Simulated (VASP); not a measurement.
BAs (r.bp): single point with PBEsol

Slab: BAs (r.bp), a slab with vacuum.

```xyz
2
Lattice="3.4506 0.0000 0.0000 -1.7253 2.9883 0.0000 0.0000 0.0000 21.8200" Properties=species:S:1:pos:R:3 pbc="T T T"
B     0.0000    1.9922   14.6219
As    0.0000    0.0000   14.6002
```

* Program: VASP 6.6.1
* Task: single point
* Functional: PBEsol
* Potentials or basis: VASP PAW PBE potentials, release 64 (B, As)
* Cutoff: 420 eV
* k mesh: 12 × 12 × 1
* Occupations: gaussian, width 0.04 eV
* Spin: no spin polarisation

```json
{
 "Largest force": "0.033 eV/Å",
 "Band gap on the k mesh": "0.79 eV, direct"
}
```

Forces on the atoms (eV/Å):
```
B    0.000  0.000 -0.033
As   0.000  0.000  0.033
```

Levels at points of the mesh, in eV from the valence-band top:
| k point | band 1 | band 2 | band 3 | band 4 | band 5 | band 6 | band 7 | band 8 |
| --- | --- | --- | --- | --- | --- | --- | --- | --- |
| (0.00, 0.00, 0.00) | -13.52 | -3.70 | -1.55 | -1.55 | 3.10 | 3.88 | 4.59 | 4.59 |
| (0.50, 0.00, 0.00) | -11.28 | -7.99 | -3.50 | -0.97 | 1.44 | 2.22 | 7.50 | 8.13 |

Wall time 96 s on 1 thread of Intel Xeon 8259CL, with other jobs on the host, peak memory 0.28 GiB.

Caveat: the PAW data sets were made with another functional, which shifts forces and pressure a little.
